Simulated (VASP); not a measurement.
Here is a VASP 6.6.1 calculation.

Contents of INCAR:

```
SYSTEM = Ce
  PREC = Accurate
  ENCUT = 500
  EDIFF = 1E-6
  ISMEAR = -1
  SIGMA = 0.1
  LREAL = .FALSE.
  LASPH = .TRUE.
  NELM = 200
  ALGO = Normal
  ISIF = 2
  LWAVE = .FALSE.
  LCHARG = .FALSE.
  NBANDS = 12
  GGA_COMPAT = .FALSE.
  LMAXMIX = 6
```

KPOINTS

```
regular mesh
0
G
  10 10 10
  0 0 0
```

POSCAR

```
Ce
1.0
    0.0000000000      2.5806000000      2.5806000000
    2.5806000000      0.0000000000      2.5806000000
    2.5806000000      2.5806000000      0.0000000000
Ce
1
Direct
    0.0000000000      0.0000000000      0.0000000000
```

Potentials or basis: VASP PAW LDA potentials, release 64 (Ce).

Command:

```sh
$ cat potpaw_LDA.64/Ce/POTCAR > POTCAR
$ mpirun -np 1 vasp_std > vasp.out
```

(1) Estimate the band gap on the k mesh.

(2) What does it give for the pressure?

Answers

(1) zero (bands 6 and 7 overlap by 0.31 eV).

(2) -9.2 GPa.

Caveat: the cell stands under tension; spin-orbit coupling is left out, which moves the levels of the heavy elements; semilocal functionals describe open f shells poorly, which spoils levels, moments and volumes.

Time and hardware: the LDA single point behind this took 49 s (wall time) on one MPI rank of Intel Xeon 8481C. The host was shared with other jobs.
